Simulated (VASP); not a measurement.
# Hg (Pm-3m) in VASP: a series of runs

Hg is run at these levels: PBE; tasks: electric field gradients.

Everything below comes from runs of VASP 6.6.1. Logs are shortened: lines on timing, memory, paths and dates and some standing lists are left out, and cuts for length are marked.

**1. The cell of the first run**

It takes space group Pm-3m (No. 221, cubic). Conventional cell: a = 3.154 Å, b = 3.154 Å, c = 3.154 Å, α = 90.00°, β = 90.00°, γ = 90.00°. Within 4.2 Å of Hg (site symmetry m-3m) lie 6 Hg at 3.15 Å.

**2. Electric field gradients, PBE (volume scaled by 1.06)**

Contents of INCAR:

```
SYSTEM = Hg
ALGO     = Normal         ! electronic algorithm
EDIFF    = 1E-8           ! SCF threshold, eV
ENCUT    = 520            ! plane-wave cutoff, eV
GGA      = PE             ! functional
ISIF     = 2              ! what is computed and relaxed
ISMEAR   = -1             ! smearing method
LASPH    = .TRUE.         ! aspherical terms in the spheres
LCHARG   = .FALSE.        ! write CHGCAR
LEFG     = .TRUE.       
LREAL    = .FALSE.        ! projectors in reciprocal space
LWAVE    = .FALSE.        ! write WAVECAR
NBANDS   = 12             ! bands
NELM     = 100            ! most SCF steps
PREC     = Accurate       ! precision mode
SIGMA    = 0.05           ! smearing width, eV
```

Contents of KPOINTS:

```
k-points
0
G
  12 12 12
  0 0 0
```

Contents of POSCAR:

```
Hg
1.0
    3.1542793418      0.0000000000      0.0000000000
    0.0000000000      3.1542793418      0.0000000000
    0.0000000000      0.0000000000      3.1542793418
Hg
1
Direct
    0.0000000000      0.0000000000      0.0000000000
```

Potentials or basis: VASP PAW PBE potentials, release 64 (Hg).

Started as:

```
cat potpaw_PBE.64/Hg/POTCAR > POTCAR
mpirun -np 1 vasp_std > vasp.out
```

OUTCAR:

```text
SYSTEM = Hg
   EDIFF = 1E-8
   ENCUT = 520
   GGA = PE
   ISIF = 2
   ISMEAR = -1
   LASPH = .TRUE.
   LREAL = .FALSE.
   NELM = 100
   PREC = Accurate

 ion  position               nearest neighbor table
   1  0.000  0.000  0.000-

  LATTYP: Found a simple cubic cell.
 ALAT       =     3.1542793418

  Lattice vectors:

 A1 = (   3.1542793418,   0.0000000000,   0.0000000000)
 A2 = (   0.0000000000,   3.1542793418,   0.0000000000)
 A3 = (   0.0000000000,   0.0000000000,   3.1542793418)

Analysis of symmetry for initial positions (statically):
=====================================================================
 Subroutine PRICEL returns:
 Original cell was already a primitive cell.

 Routine SETGRP: Setting up the symmetry group for a
 simple cubic supercell.

 Subroutine GETGRP returns: Found 48 space group operations
[... 9 lines left out ...]

 Routine SETGRP: Setting up the symmetry group for a
 simple cubic supercell.

 Subroutine GETGRP returns: Found 48 space group operations
[... 11 lines left out ...]
                                     Primitive cell

  volume of cell :      31.3834

  direct lattice vectors                    reciprocal lattice vectors
     3.154279342  0.000000000  0.000000000     0.317029626  0.000000000  0.000000000
     0.000000000  3.154279342  0.000000000     0.000000000  0.317029626  0.000000000
     0.000000000  0.000000000  3.154279342     0.000000000  0.000000000  0.317029626

  length of vectors
     3.154279342  3.154279342  3.154279342     0.317029626  0.317029626  0.317029626

  position of ions in fractional coordinates (direct lattice)
     0.000000000  0.000000000  0.000000000

  ion indices of the primitive-cell ions
   primitive index   ion index
                 1           1

----------------------------------------------------------------------------------------

 KPOINTS: k-points

Automatic generation of k-mesh.
 Grid dimensions read from file:
 generate k-points for:   12   12   12

 Generating k-lattice:

  Cartesian coordinates                     Fractional coordinates (reciprocal lattice)
     0.026419135  0.000000000  0.000000000     0.083333333  0.000000000  0.000000000
     0.000000000  0.026419135  0.000000000     0.000000000  0.083333333  0.000000000
     0.000000000  0.000000000  0.026419135     0.000000000  0.000000000  0.083333333

  Length of vectors
     0.026419135  0.026419135  0.026419135

  Shift w.r.t. Gamma in fractional coordinates (k-lattice)
     0.000000000  0.000000000  0.000000000

 Subroutine IBZKPT returns following result:
 ===========================================

 Found     84 irreducible k-points:

 Following reciprocal coordinates:
            Coordinates               Weight
  0.000000  0.000000  0.000000      1.000000
  0.083333  0.000000  0.000000      6.000000
  0.166667  0.000000  0.000000      6.000000
  0.250000  0.000000  0.000000      6.000000
  0.333333  0.000000  0.000000      6.000000
  0.416667  0.000000  0.000000      6.000000
[... 16 lines left out ...]
  0.333333  0.333333  0.000000     12.000000
  0.416667  0.333333  0.000000     24.000000
 [... further k-points ...]
   k-points           NKPTS =     84   k-points in BZ     NKDIM =     84   number of bands    NBANDS=     12
   number of dos      NEDOS =    301   number of ions     NIONS =      1
   total plane-waves  NPLWV =  13824
   dimension x,y,z NGX =    24 NGY =   24 NGZ =   24
   dimension x,y,z NGXF=    48 NGYF=   48 NGZF=   48
   ions per type =               1
   NGX,Y,Z   is equivalent  to a cutoff of  12.65, 12.65, 12.65 a.u.
   NGXF,Y,Z  is equivalent  to a cutoff of  25.30, 25.30, 25.30 a.u.
 SYSTEM =  Hg
   PREC   = accura    normal or accurate (medium, high low for compatibility)
   ISTART =      0    job   : 0-new  1-cont  2-samecut
   ICHARG =      2    charge: 1-file 2-atom 10-const
   ISPIN  =      1    spin polarized calculation?
   LNONCOLLINEAR =      F non collinear calculations
   LSORBIT =      F    spin-orbit coupling
   LASPH  =      T    aspherical Exc in radial PAW
   ENCUT  =  520.0 eV  38.22 Ry    6.18 a.u.   5.86  5.86  5.86*2*pi/ulx,y,z
   NELM   =    100;   NELMIN=  2; NELMDL= -5     # of ELM steps
   EDIFF  = 0.1E-07   stopping-criterion for ELM
   LREAL  =      F    real-space projection
   EDIFFG = 0.1E-06   stopping-criterion for IOM
   NSW    =      0    number of steps for IOM
   IBRION =     -1    ionic relax: 0-MD 1-quasi-New 2-CG
   NFREE  =      0    steps in history (QN), initial steepest desc. (CG)
   ISIF   =      2    stress and relaxation
   ISYM   =      2    0-nonsym 1-usesym 2-fastsym
   POTIM  = 0.5000    time-step for ionic-motion
   TEBEG  =    0.0;   TEEND  =   0.0 temperature during run
   PSTRESS=    0.0 pullay stress
   NELECT =      12.0000    total number of electrons
   NUPDOWN=      -1.0000    fix difference up-down
   EMIN   =  10.00;   EMAX   =-10.00  energy-range for DOS
   EFERMI =   0.00;   METHOD = LEGACY
   ISMEAR =    -1;   SIGMA  =   0.05  broadening in eV -4-tet -1-fermi 0-gaus
   EFERMI_NEDOS =   21; number of points for ismear=-14 and -15
   IALGO  =     38    algorithm
   IMIX   =      4    mixing-type and parameters
     AMIX     =   0.40;   BMIX     =  1.00
     AMIX_MAG =   1.60;   BMIX_MAG =  1.00
  volume/ion in A,a.u.               =      31.38       211.79
  Fermi-wavevector in a.u.,A,eV,Ry     =   1.188233  2.245436 19.210047  1.411899
  Thomas-Fermi vector in A             =   2.324367
   LORBIT       =      0    0 simple, 1 ext, 2 COOP (PROOUT), +10 PAW based schemes
   GGA     = PE    functional components
   LHFCALC =     F    Hartree Fock is set to
   AEXX    =    0.0000 exact exchange contribution
   IVDW    =     0    specifies the selected vdW correction
   LEPSILON=     F    determine dielectric tensor
   LRPA    =     F    only Hartree local field effects (RPA)
 non-spin polarized calculation
  energy-cutoff  :      520.00
  volume of cell :       31.38
 maximum number of plane-waves:       870
 NGX is ok and might be reduce to    24
   NGX = 11   NGY = 11   NGZ = 11

 number of electron      12.0000002 magnetization

 Free energy of the ion-electron system (eV)
  ---------------------------------------------------
  ext. energy  EPLUGINS =         0.00000000
  ---------------------------------------------------
  free energy    TOTEN  =        -0.16211148 eV

  energy without entropy =       -0.15792651  energy(sigma->0) =       -0.16001900

 E-fermi :   1.0152     XC(G=0):  -9.2394

 val. band max:        1.0087250350   @ k =   0.5000   0.1667   0.1667
 cond. band min:       1.0538310685   @ k =   0.4167   0.0833   0.0000
 fundamental gap:      0.0451060335
 Fermi energy:         1.0152320671

 k-point     1 :       0.0000    0.0000    0.0000
  band No.  band energies     occupation
      1      -6.4073      2.00000
      2      -6.4073      2.00000
      3      -6.3886      2.00000
      4      -4.8600      2.00000
      5      -4.8600      2.00000
      6      -4.8600      2.00000
      7      10.2295      0.00000
      8      10.2295      0.00000
      9      10.2295      0.00000
     10      13.2061      0.00000
     11      14.9981      0.00000
     12      14.9981      0.00000

 k-point     2 :       0.0833    0.0000    0.0000
  band No.  band energies     occupation
      1      -6.3988      2.00000
      2      -6.3802      2.00000
      3      -6.2395      2.00000
      4      -4.8938      2.00000
      5      -4.8938      2.00000
      6      -4.8571      2.00000
      7       8.9651      0.00000
      8      10.3828      0.00000
      9      10.3828      0.00000
     10      13.6934      0.00000
     11      14.9909      0.00000
     12      15.9750      0.00000

 k-point     3 :       0.1667    0.0000    0.0000
  band No.  band energies     occupation
      1      -6.3757      2.00000
      2      -6.3187      2.00000
      3      -5.7823      2.00000
      4      -4.9848      2.00000
      5      -4.9848      2.00000
      6      -4.8493      2.00000
      7       6.8556      0.00000
      8      10.8246      0.00000
      9      10.8246      0.00000
     10      14.0301      0.00000
     11      14.9694      0.00000
     12      18.3413      0.00000
[... 286 lines left out ...]
 k-point    23 :       0.3333    0.3333    0.0000
  band No.  band energies     occupation
      1      -6.1298      2.00000
      2      -5.8400      2.00000
      3      -5.1813      2.00000
      4      -5.1636      2.00000
      5      -5.0732      2.00000
      6      -2.4543      2.00000
      7       4.1383      0.00000
      8       4.8810      0.00000
      9      11.1426      0.00000
     10      14.5854      0.00000
     11      15.9722      0.00000
     12      18.7163      0.00000

 k-point    24 :       0.4167    0.3333    0.0000
  band No.  band energies     occupation
      1      -6.0976      2.00000
      2      -5.9577      2.00000
      3      -5.2525      2.00000
      4      -5.1598      2.00000
      5      -4.8783      2.00000
      6      -1.4527      2.00000
      7       2.6631      0.00000
      8       5.3020      0.00000
      9       9.8952      0.00000
     10      15.4870      0.00000
     11      16.4106      0.00000
     12      18.2062      0.00000

 [... further k-points ...]
[... 5 lines left out ...]
  --------------------------------------------------------------------------------------
  -------------------------------------------------------------------------------------
  Total       -0.0304345     -0.0304345     -0.0304345     -0.0000000      0.0000000     -0.0000000
  in kB       -1.5537350     -1.5537350     -1.5537350     -0.0000000      0.0000000     -0.0000000
  external PRESSURE =      -1.5537350 kB  Pullay stress =       0.0000000 kB

 VOLUME and BASIS-vectors are now :
 -----------------------------------------------------------------------------
  energy-cutoff  :      520.00
  volume of cell :       31.38
      direct lattice vectors                 reciprocal lattice vectors
     3.154279342  0.000000000  0.000000000     0.317029626  0.000000000  0.000000000
     0.000000000  3.154279342  0.000000000     0.000000000  0.317029626  0.000000000
     0.000000000  0.000000000  3.154279342     0.000000000  0.000000000  0.317029626

 POSITION                                       TOTAL-FORCE (eV/Angst)
 -----------------------------------------------------------------------------------
      0.00000      0.00000      0.00000         0.000000      0.000000      0.000000
 -----------------------------------------------------------------------------------
    total drift:                                0.000000      0.000000      0.000000

  FREE ENERGIE OF THE ION-ELECTRON SYSTEM (eV)
  ---------------------------------------------------
  free  energy   TOTEN  =        -0.1621114825 eV

  energy  without entropy=       -0.1579265102  energy(sigma->0) =       -0.16001900

 Electric field gradients (V/A^2)
---------------------------------------------------------------------
 ion       V_xx      V_yy      V_zz      V_xy      V_xz      V_yz
---------------------------------------------------------------------
   1      -0.000    -0.000    -0.000    -0.000     0.000    -0.000
---------------------------------------------------------------------

 Electric field gradients after diagonalization (V/A^2)
 (convention: |V_zz| > |V_xx| > |V_yy|)
----------------------------------------------------------------------
 ion       V_xx      V_yy      V_zz     asymmetry (V_yy - V_xx)/ V_zz
----------------------------------------------------------------------
   1      -0.000    -0.000    -0.000      -0.271
----------------------------------------------------------------------

           NMR quadrupolar parameters

 Cq : quadrupolar parameter    Cq=e*Q*V_zz/h
 eta: asymmetry parameters     (V_yy - V_xx)/ V_zz
 Q  : nuclear electric quadrupole moment in mb (millibarn)
----------------------------------------------------------------------
 ion       Cq(MHz)       eta       Q (mb)
----------------------------------------------------------------------
   1      -0.000      -0.271       1.000
----------------------------------------------------------------------
```

Run time: 8.3 s. Hardware: 1 thread of Intel Xeon 6975P-C (Granite Rapids), shared host; peak memory 0.15 GiB.

What came out:

```
Free energy            : -0.1621 eV
Pressure               : -0.2 GPa
Band gap on the k mesh : zero (band 6 reaches 4.18 eV, above the bottom of band 7 at -0.13 eV)
```

Caveat: without QUAD_EFG the Cq values of the log hold for a quadrupole moment of 1 mb, not for the nuclei; spin-orbit coupling is left out, which moves the levels of the heavy elements.

[end of part 1 of 2]
